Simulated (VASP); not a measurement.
# MoW2C4 (I4/mmm) in VASP: further runs

Runs on MoW2C4. Level: PBE. Tasks: relaxation of cell and atoms, single point.

Everything below comes from runs of VASP 6.6.1. Logs are shortened: lines on timing, memory, paths and dates and some standing lists are left out, and cuts for length are marked.

### Step 1. The cell of the first run

It takes space group I4/mmm (No. 139, tetragonal). Conventional cell: a = 5.026 Å, b = 5.026 Å, c = 9.645 Å, α = 90.00°, β = 90.00°, γ = 90.00°. Within 4.0 Å of Mo (site symmetry 4/mmm) lie 8 C at 3.00 Å and 10 W at 3.01 to 3.99 Å. W (site symmetry 4mm) has 4 C at 1.88 Å within 2.5 Å. Within 2.6 Å of C (site symmetry 2/m) lie 2 W at 1.88 Å and 4 C at 2.51 Å.

The cell was generated, and may not be a known phase.

### Step 2. Relaxation of cell and atoms, PBE

Contents of INCAR:

```
SYSTEM = MoW2C4
PREC = Accurate
ENCUT = 600
EDIFF = 1E-7
ISMEAR = 0
SIGMA = 0.2
LREAL = .FALSE.
LASPH = .TRUE.
NELM = 120
ALGO = Normal
ISIF = 3
LWAVE = .FALSE.
LCHARG = .FALSE.
GGA = PE
IBRION = 2
NSW = 36
EDIFFG = -0.08
GGA_COMPAT = .FALSE.
NELMIN = 4
```

Contents of KPOINTS:

```
Automatic mesh
0
G
  5 5 5
  0 0 0
```

Contents of POSCAR:

```
MoW2C4
1.0
   -2.5128031700      2.5128031700      4.8223359800
    2.5128031700     -2.5128031700      4.8223359800
    2.5128031700      2.5128031700     -4.8223359800
Mo W C
1 2 4
Direct
    0.5000000000      0.5000000000      0.0000000000
    0.8121708000      0.8121708000      0.0000000000
    0.1878292000      0.1878292000      0.0000000000
    0.5000000000      0.5000000000      0.5000000000
    0.0000000000      0.0000000000      0.5000000000
    0.5000000000      0.0000000000      0.0000000000
    0.0000000000      0.5000000000      0.0000000000
```

Potentials or basis: VASP PAW PBE potentials, release 64 (Mo_sv, W_sv, C).

On the command line:

```
$ cat potpaw_PBE.64/Mo_sv/POTCAR potpaw_PBE.64/W_sv/POTCAR potpaw_PBE.64/C/POTCAR > POTCAR
$ mpirun -np 1 vasp_std > vasp.out
```

OUTCAR:

```text
SYSTEM = MoW2C4
   PREC = Accurate
   ENCUT = 600
   EDIFF = 1E-7
   ISMEAR = 0
   LREAL = .FALSE.
   LASPH = .TRUE.
   NELM = 120
   ISIF = 3
   GGA = PE
   IBRION = 2
   NSW = 36
   EDIFFG = -0.08
   NELMIN = 4

 ion  position               nearest neighbor table
   1  0.500  0.500  0.000-   2 3.01   3 3.01
   2  0.812  0.812  0.000-   6 1.88   7 1.88   4 1.88   5 1.88   1 3.01
   3  0.188  0.188  0.000-   4 1.88   6 1.88   7 1.88   5 1.88   1 3.01
   4  0.500  0.500  0.500-   2 1.88   3 1.88
   5  0.000  0.000  0.500-   3 1.88   2 1.88
   6  0.500  0.000  0.000-   2 1.88   3 1.88
   7  0.000  0.500  0.000-   2 1.88   3 1.88

  LATTYP: Found a body centered tetragonal cell.
 ALAT       =     5.0256063400
 C/A-ratio  =     1.9191061352

  Lattice vectors:

 A1 = (  -2.5128031700,   2.5128031700,   4.8223359800)
 A2 = (   2.5128031700,  -2.5128031700,   4.8223359800)
 A3 = (   2.5128031700,   2.5128031700,  -4.8223359800)

Analysis of symmetry for initial positions (statically):
=====================================================================
 Subroutine PRICEL returns:
 Original cell was already a primitive cell.

 Routine SETGRP: Setting up the symmetry group for a
 body centered tetragonal supercell.

 Subroutine GETGRP returns: Found 16 space group operations
 (whereof 16 operations were pure point group operations)
 out of a pool of 16 trial point group operations.

The static configuration has the point symmetry D_4h.

Analysis of symmetry for dynamics (positions and initial velocities):
=====================================================================
 Subroutine PRICEL returns:
 Original cell was already a primitive cell.

 Routine SETGRP: Setting up the symmetry group for a
 body centered tetragonal supercell.

 Subroutine GETGRP returns: Found 16 space group operations
 (whereof 16 operations were pure point group operations)
 out of a pool of 16 trial point group operations.

The dynamic configuration has the point symmetry D_4h.

 Subroutine INISYM returns: Found 16 space group operations
 (whereof 16 operations are pure point group operations),
 and found     1 'primitive' translations

----------------------------------------------------------------------------------------

                                     Primitive cell

  volume of cell :     121.7964
[... 107 lines left out ...]
   ISMEAR =     0;   SIGMA  =   0.20  broadening in eV -4-tet -1-fermi 0-gaus
   EFERMI_NEDOS =   21; number of points for ismear=-14 and -15
   IALGO  =     38    algorithm
   IMIX   =      4    mixing-type and parameters
     AMIX     =   0.40;   BMIX     =  1.00
     AMIX_MAG =   1.60;   BMIX_MAG =  1.00
  volume/ion in A,a.u.               =      17.40       117.42
  Fermi-wavevector in a.u.,A,eV,Ry     =   1.278417  2.415859 22.236698  1.634351
  Thomas-Fermi vector in A             =   2.410961
   LORBIT       =      0    0 simple, 1 ext, 2 COOP (PROOUT), +10 PAW based schemes
   GGA     = PE    functional components
   LHFCALC =     F    Hartree Fock is set to
   AEXX    =    0.0000 exact exchange contribution
   IVDW    =     0    specifies the selected vdW correction
   LEPSILON=     F    determine dielectric tensor
   LRPA    =     F    only Hartree local field effects (RPA)
 conjugate gradient relaxation of ions
 non-spin polarized calculation
 Gauss-broadening in eV      SIGMA  =   0.20
  energy-cutoff  :      600.00
  volume of cell :      121.80
 maximum number of plane-waves:      4076
   NGX = 23   NGY = 23   NGZ = 23

--------------------------------------- Ionic step        1  -------------------------------------------

 number of electron      58.0000002 magnetization

 Free energy of the ion-electron system (eV)
  ---------------------------------------------------
  ext. energy  EPLUGINS =         0.00000000
  ---------------------------------------------------
  free energy    TOTEN  =       -56.28881873 eV

  energy without entropy =      -56.09691040  energy(sigma->0) =      -56.19286456

------------------------ aborting loop because EDIFF is reached ----------------------------------------

  FORCE on cell =-STRESS in cart. coord.  units (eV):
  Direction    XX          YY          ZZ          XY          YZ          ZX
  --------------------------------------------------------------------------------------
  -------------------------------------------------------------------------------------
  Total       19.2660232     19.2660232     -5.8437900      0.0000000     -0.0000000      0.0000000
  in kB      253.4359745    253.4359745    -76.8724605      0.0000000     -0.0000000      0.0000000
  external PRESSURE =     143.3331629 kB  Pullay stress =       0.0000000 kB
[... 69 lines left out ...]
--------------------------------------- Ionic step        3  -------------------------------------------

 number of electron      58.0000002 magnetization

 E-fermi :   3.7062     XC(G=0):  -9.8511

 val. band max:        3.7035956968   @ k =  -0.2000   0.4000   0.2000
 cond. band min:       3.7076342733   @ k =   0.0000   0.0000   0.0000
 fundamental gap:      0.0040385765
 Fermi energy:         3.7062434292

 k-point     1 :       0.0000    0.0000    0.0000
  band No.  band energies     occupation
      1     -70.2872      2.00000
      2     -70.2841      2.00000
      3     -57.6992      2.00000
      4     -34.5759      2.00000
      5     -34.5520      2.00000
      6     -34.5520      2.00000
[... 689 lines left out ...]
  FREE ENERGIE OF THE ION-ELECTRON SYSTEM (eV)
  ---------------------------------------------------
  free  energy   TOTEN  =       -58.7285638395 eV

  energy  without entropy=      -58.5189904323  energy(sigma->0) =      -58.62377714

[... ionic steps 4 to 10 ...]

--------------------------------------- Ionic step       11  -------------------------------------------

 number of electron      58.0000000 magnetization

------------------------ aborting loop because EDIFF is reached ----------------------------------------
[... 77 lines left out ...]
--------------------------------------- Ionic step       13  -------------------------------------------

 number of electron      58.0000000 magnetization

 Free energy of the ion-electron system (eV)
  ---------------------------------------------------
  ext. energy  EPLUGINS =         0.00000000
  ---------------------------------------------------
  free energy    TOTEN  =       -61.22793096 eV

  energy without entropy =      -61.08281956  energy(sigma->0) =      -61.15537526

 E-fermi :   5.8466     XC(G=0): -11.0503

 val. band max:        5.8379711692   @ k =   0.4000   0.4000   0.0000
 cond. band min:       5.8637470898   @ k =  -0.4000   0.4000   0.0000
 fundamental gap:      0.0257759206
 Fermi energy:         5.8465642686

 k-point     1 :       0.0000    0.0000    0.0000
  band No.  band energies     occupation
      1     -67.5362      2.00000
      2     -67.4662      2.00000
      3     -55.6181      2.00000
      4     -32.2919      2.00000
      5     -32.0021      2.00000
      6     -32.0021      2.00000
[... 689 lines left out ...]
  FREE ENERGIE OF THE ION-ELECTRON SYSTEM (eV)
  ---------------------------------------------------
  free  energy   TOTEN  =       -61.2279309631 eV

  energy  without entropy=      -61.0828195622  energy(sigma->0) =      -61.15537526

 reached required accuracy - stopping structural energy minimisation
```

OSZICAR:

```text
N       E                     dE             d eps       ncg     rms          rms(c)
DAV:   1     0.680962329516E+03    0.68096E+03   -0.36332E+04  1336   0.190E+03
DAV:   2    -0.212205403457E+02   -0.70218E+03   -0.69123E+03  1372   0.526E+02
DAV:   3    -0.719414769962E+02   -0.50721E+02   -0.49475E+02  1702   0.124E+02
[... 183 lines left out ...]
DAV:   5    -0.612279305772E+02    0.10322E-04   -0.31414E-04  1596   0.845E-02    0.488E-02
DAV:   6    -0.612279266118E+02    0.39654E-05   -0.45765E-05  1550   0.270E-02    0.229E-02
DAV:   7    -0.612279308426E+02   -0.42308E-05   -0.71339E-06  1454   0.155E-02    0.784E-03
DAV:   8    -0.612279310164E+02   -0.17374E-06   -0.61009E-07  1332   0.501E-03    0.231E-03
DAV:   9    -0.612279309631E+02    0.53238E-07   -0.23429E-07   870   0.217E-03
  13 F= -.61227931E+02 E0= -.61155375E+02  d E =-.682060E-03
```

Wall time 36 min (1 thread of Oxide Virtual Turin-like, shared host); peak memory 0.36 GiB.

What came out:

```yaml
Free_energy: -61.2279 eV
Relaxed_volume: 14.99 Å³/atom
Relaxed_cell: a = 5.581 Å, b = 5.581 Å, c = 5.581 Å, α = 127.97°, β = 127.97°, γ = 76.67°
Space_group_after_relaxing_to_0.1_Å: I4/mmm (No. 139)
Energy_gained_by_relaxing: 705.6 meV/atom
Ionic_steps: 13
Pressure_after_relaxing: -0.1 GPa
Largest_force_after_relaxing: 0.020 eV/Å
Band_gap_on_the_k_mesh: zero (bands 29 and 30 overlap by 0.29 eV)
```

Forces in eV/Å, atoms in the order of the input:
```
Mo   0.000  0.000  0.000
W    0.000  0.000  0.020
W    0.000  0.000 -0.020
C    0.000  0.000  0.000
C    0.000  0.000  0.000
C    0.000  0.000  0.000
C    0.000  0.000  0.000
```

Step by step:
| step | energy change (eV) | largest force (eV/Å) | pressure (GPa) | volume (Å³) |
| --- | --- | --- | --- | --- |
| 1 | 0.0000 | 9.7077 | 14.33 | 121.80 |
| 2 | 1.7695 | 6.4462 | -30.16 | 149.99 |
| 3 | -2.4397 | 1.9581 | -15.57 | 132.82 |
| 4 | -4.6255 | 2.0023 | -7.12 | 110.63 |
| 5 | -4.6337 | 1.4277 | -8.11 | 111.74 |
| 6 | -4.2794 | 5.5374 | 15.80 | 100.78 |
| 7 | -4.8143 | 0.9311 | -0.71 | 107.50 |
| 8 | -4.8890 | 0.1872 | 0.46 | 105.66 |
| 9 | -4.9057 | 0.4143 | 1.36 | 104.38 |
| 10 | -4.9384 | 0.2054 | 0.35 | 104.76 |
| 11 | -4.9384 | 0.1928 | 0.37 | 104.76 |
| 12 | -4.9362 | 0.3327 | -1.07 | 105.26 |
| 13 | -4.9391 | 0.0199 | -0.10 | 104.92 |

Final structure:
```cif
data_structure
_symmetry_space_group_name_H-M 'P 1'
_symmetry_Int_Tables_number 1
_cell_length_a 5.5810
_cell_length_b 5.5810
_cell_length_c 5.5810
_cell_angle_alpha 127.970
_cell_angle_beta 127.970
_cell_angle_gamma 76.673
_cell_volume 104.92
loop_
_atom_site_label
_atom_site_type_symbol
_atom_site_fract_x
_atom_site_fract_y
_atom_site_fract_z
_atom_site_occupancy
Mo1 Mo 0.50000 0.50000 0.00000 1
W1 W 0.85435 0.85435 0.00000 1
W2 W 0.14565 0.14565 0.00000 1
C1 C 0.50000 0.50000 0.50000 1
C2 C 0.00000 0.00000 0.50000 1
C3 C 0.50000 0.00000 0.00000 1
C4 C 0.00000 0.50000 0.00000 1
```

Caveat: spin-orbit coupling is left out, which moves the levels of the heavy elements.

### Step 3. Single point, PBE, collinear spin

This run uses another cell than the first one, of 11.13 Å³/atom.

Contents of INCAR:

```
ALGO     = Normal         # electronic algorithm
EDIFF    = 1E-6           # SCF threshold, eV
ENCUT    = 600            # plane-wave cutoff, eV
GGA      = PE             # functional
GGA_COMPAT= False        
ISIF     = 2              # what is computed and relaxed
ISMEAR   = 0              # smearing method
ISPIN    = 2              # spin polarisation
LASPH    = True           # aspherical terms in the spheres
LCHARG   = False          # write CHGCAR
LMAXMIX  = 4              # l up to which the mixer works
LORBIT   = 11             # projections on sites
LREAL    = False          # projectors in reciprocal space
LWAVE    = False          # write WAVECAR
MAGMOM   = 1 0 0 0 0 0 0  # initial moments
NBANDS   = 42             # bands
NELM     = 200            # most SCF steps
PREC     = Accurate       # precision mode
SIGMA    = 0.1            # smearing width, eV
```

Contents of KPOINTS:

```
k-points
0
Gamma
  6 6 6
```

Contents of POSCAR:

```
MoW2C4
1.0
   -2.1391872712      2.1391872712      4.2566601605
    2.1391872712     -2.1391872712      4.2566601605
    2.1391872712      2.1391872712     -4.2566601605
Mo W C
1 2 4
Direct
    0.0000000000      0.0000000000      0.0000000000
    0.2500000000      0.7500000000      0.5000000000
    0.7500000000      0.2500000000      0.5000000000
    0.7391782042      0.7391782042      0.0000000000
    0.2608217958      0.2608217958      0.0000000000
    0.0000000000      0.5000000000      0.5000000000
    0.5000000000      0.0000000000      0.5000000000
```

Potentials or basis: VASP PAW PBE potentials, release 64 (Mo_sv, W_sv, C).

On the command line:

```
$ cat potpaw_PBE.64/Mo_sv/POTCAR potpaw_PBE.64/W_sv/POTCAR potpaw_PBE.64/C/POTCAR > POTCAR
$ mpirun -np 1 vasp_std > vasp.out
```

OUTCAR:

```text
EDIFF = 1E-6
   ENCUT = 600
   GGA = PE
   ISIF = 2
   ISMEAR = 0
   ISPIN = 2
   LASPH = True
   LORBIT = 11
   LREAL = False
   NELM = 200
   PREC = Accurate

 ion  position               nearest neighbor table
   1  0.000  0.000  0.000-   6 2.14   7 2.14   6 2.14   7 2.14   4 2.22   5 2.22   2 3.02   3 3.02
                             2 3.02   3 3.02   3 3.02   3 3.02   2 3.02   2 3.02
   2  0.250  0.750  0.500-   6 2.13   7 2.13   5 2.14   4 2.14   5 2.14   4 2.14   1 3.02   1 3.02
                             1 3.02   1 3.02   3 3.03   3 3.03   3 3.03   3 3.03
   3  0.750  0.250  0.500-   6 2.13   7 2.13   5 2.14   4 2.14   5 2.14   4 2.14   1 3.02   1 3.02
                             1 3.02   1 3.02   2 3.03   2 3.03   2 3.03   2 3.03
   4  0.739  0.739  0.000-   2 2.14   3 2.14   2 2.14   3 2.14   1 2.22
   5  0.261  0.261  0.000-   2 2.14   3 2.14   2 2.14   3 2.14   1 2.22
   6  0.000  0.500  0.500-   2 2.13   3 2.13   1 2.14   1 2.14
   7  0.500  0.000  0.500-   2 2.13   3 2.13   1 2.14   1 2.14

  LATTYP: Found a body centered tetragonal cell.
 ALAT       =     4.2783745424
 C/A-ratio  =     1.9898492375

  Lattice vectors:

 A1 = (  -2.1391872712,   2.1391872712,   4.2566601605)
[... 2341 lines left out ...]
  external PRESSURE =       0.3860396 kB  Pullay stress =       0.0000000 kB

 VOLUME and BASIS-vectors are now :
 -----------------------------------------------------------------------------
  energy-cutoff  :      600.00
  volume of cell :       77.92
      direct lattice vectors                 reciprocal lattice vectors
    -2.139187271  2.139187271  4.256660161     0.000000000  0.233733627  0.117462983
     2.139187271 -2.139187271  4.256660161     0.233733627  0.000000000  0.117462983
     2.139187271  2.139187271 -4.256660161     0.233733627  0.233733627  0.000000000

 POSITION                                       TOTAL-FORCE (eV/Angst)
 -----------------------------------------------------------------------------------
      0.00000      0.00000      0.00000        -0.000000     -0.000000     -0.000000
      2.13919      0.00000      2.12833        -0.000000     -0.000000     -0.000000
      0.00000      2.13919      2.12833        -0.000000     -0.000000     -0.000000
      0.00000      0.00000      6.29286        -0.000000     -0.000000      0.045318
      0.00000      0.00000      2.22046         0.000000      0.000000     -0.045318
      2.13919      0.00000      0.00000        -0.000000     -0.000000     -0.000000
      0.00000      2.13919      0.00000        -0.000000     -0.000000     -0.000000
 -----------------------------------------------------------------------------------
    total drift:                               -0.000000     -0.000000     -0.000000

  FREE ENERGIE OF THE ION-ELECTRON SYSTEM (eV)
  ---------------------------------------------------
  free  energy   TOTEN  =       -70.4538053057 eV

  energy  without entropy=      -70.4405314373  energy(sigma->0) =      -70.44716837

 total charge

# of ion       s       p       d       tot
------------------------------------------
    1        2.309   6.270   3.960  12.539
    2        2.341   6.431   3.344  12.116
    3        2.341   6.431   3.344  12.116
    4        0.889   1.526   0.000   2.415
    5        0.889   1.526   0.000   2.415
    6        0.911   1.442   0.000   2.354
    7        0.911   1.442   0.000   2.354
--------------------------------------------------
tot         10.593  25.067  10.649  46.309

 magnetization (x)

# of ion       s       p       d       tot
------------------------------------------
    1       -0.000  -0.000  -0.000  -0.000
    2        0.000   0.000   0.000   0.000
    3        0.000   0.000   0.000   0.000
    4        0.000   0.000   0.000   0.000
    5        0.000   0.000   0.000   0.000
    6        0.000   0.000   0.000   0.000
    7        0.000   0.000   0.000   0.000
--------------------------------------------------
tot         -0.000   0.000  -0.000  -0.000
```

OSZICAR:

```text
N       E                     dE             d eps       ncg     rms          rms(c)
DAV:   1     0.660676685852E+03    0.66068E+03   -0.33494E+04  5072   0.163E+03
DAV:   2    -0.362321838087E+02   -0.69691E+03   -0.66881E+03  5426   0.492E+02
DAV:   3    -0.818864028783E+02   -0.45654E+02   -0.44151E+02  6084   0.120E+02
DAV:   4    -0.830202240184E+02   -0.11338E+01   -0.11268E+01  5740   0.180E+01
DAV:   5    -0.830359257111E+02   -0.15702E-01   -0.15687E-01  6096   0.227E+00    0.589E+01
DAV:   6    -0.734357704864E+02    0.96002E+01   -0.90957E+01  5266   0.407E+01    0.149E+01
DAV:   7    -0.710903949699E+02    0.23454E+01   -0.17273E+01  5316   0.195E+01    0.145E+01
DAV:   8    -0.705630038475E+02    0.52739E+00   -0.22078E+00  5400   0.722E+00    0.785E+00
DAV:   9    -0.704573045083E+02    0.10570E+00   -0.31233E-01  5856   0.325E+00    0.978E-01
DAV:  10    -0.704535439060E+02    0.37606E-02   -0.29125E-02  5826   0.821E-01    0.520E-01
DAV:  11    -0.704536358710E+02   -0.91965E-04   -0.39235E-03  5690   0.311E-01    0.199E-01
DAV:  12    -0.704537716131E+02   -0.13574E-03   -0.67287E-04  5794   0.131E-01    0.503E-02
DAV:  13    -0.704537932109E+02   -0.21598E-04   -0.70587E-05  5642   0.396E-02    0.195E-02
DAV:  14    -0.704538009157E+02   -0.77047E-05   -0.16335E-05  5514   0.161E-02    0.105E-02
DAV:  15    -0.704538049441E+02   -0.40285E-05   -0.60178E-06  4944   0.110E-02    0.366E-03
DAV:  16    -0.704538053057E+02   -0.36150E-06   -0.52415E-07  3746   0.334E-03
   1 F= -.70453805E+02 E0= -.70447168E+02  d E =-.132739E-01  mag=     0.0000
```

Wall time 6.6 min (1 thread of Oxide Virtual Turin-like, shared host); peak memory 0.4 GiB.

Results:

```
Free energy                                           : -70.4538 eV
Pressure                                              : 0.0 GPa
Largest force                                         : 0.045 eV/Å
Band gap on the k mesh                                : zero (filled and empty bands overlap)
Net moment                                            : 0.00 μB per cell
Valence electrons inside the program's atomic spheres : Mo 12.54; W 12.12; C 2.42, 2.35 (each value once)
```

Forces in eV/Å, atoms in the order of the input:
```
Mo   0.000  0.000  0.000
W    0.000  0.000  0.000
W    0.000  0.000  0.000
C    0.000  0.000  0.045
C    0.000  0.000 -0.045
C    0.000  0.000  0.000
C    0.000  0.000  0.000
```

Stress tensor (GPa, compression positive):
```
 0.08  0.00  0.00
 0.00  0.08  0.00
 0.00  0.00 -0.05
```

Levels at points of the mesh, in eV from the Fermi level:
Spin up:
```csv
k point,band 25,band 26,band 27,band 28,band 29,band 30,band 31,band 32,band 33,band 34
"(0.00, 0.00, 0.00)",-1.06,-1.06,-0.98,-0.98,-0.31,0.55,0.71,0.83,0.83,1.71
"(0.50, 0.00, 0.00)",-3.80,-3.09,-2.80,-1.02,0.48,1.13,1.21,1.39,1.82,2.32
"(0.50, 0.50, 0.00)",-4.85,-3.31,-2.61,-0.17,0.64,1.05,2.38,2.53,2.66,3.02
"(0.50, 0.50, 0.50)",-1.91,-1.21,-1.21,-1.01,-0.93,-0.73,-0.72,-0.72,0.69,1.32
```
Spin down:
| k point | band 26 | band 27 | band 28 | band 29 | band 30 | band 31 | band 32 | band 33 |
| --- | --- | --- | --- | --- | --- | --- | --- | --- |
| (0.00, 0.00, 0.00) | -1.06 | -0.98 | -0.98 | -0.31 | 0.55 | 0.71 | 0.83 | 0.83 |
| (0.50, 0.00, 0.00) | -3.09 | -2.80 | -1.02 | 0.48 | 1.13 | 1.21 | 1.39 | 1.82 |
| (0.50, 0.50, 0.00) | -3.31 | -2.61 | -0.17 | 0.64 | 1.05 | 2.38 | 2.53 | 2.66 |
| (0.50, 0.50, 0.50) | -1.21 | -1.21 | -1.01 | -0.93 | -0.73 | -0.72 | -0.72 | 0.69 |

Caveat: spin-orbit coupling is left out, which moves the levels of the heavy elements.

The gap in the log of VASP goes by the Fermi energy; the results here count the filled bands.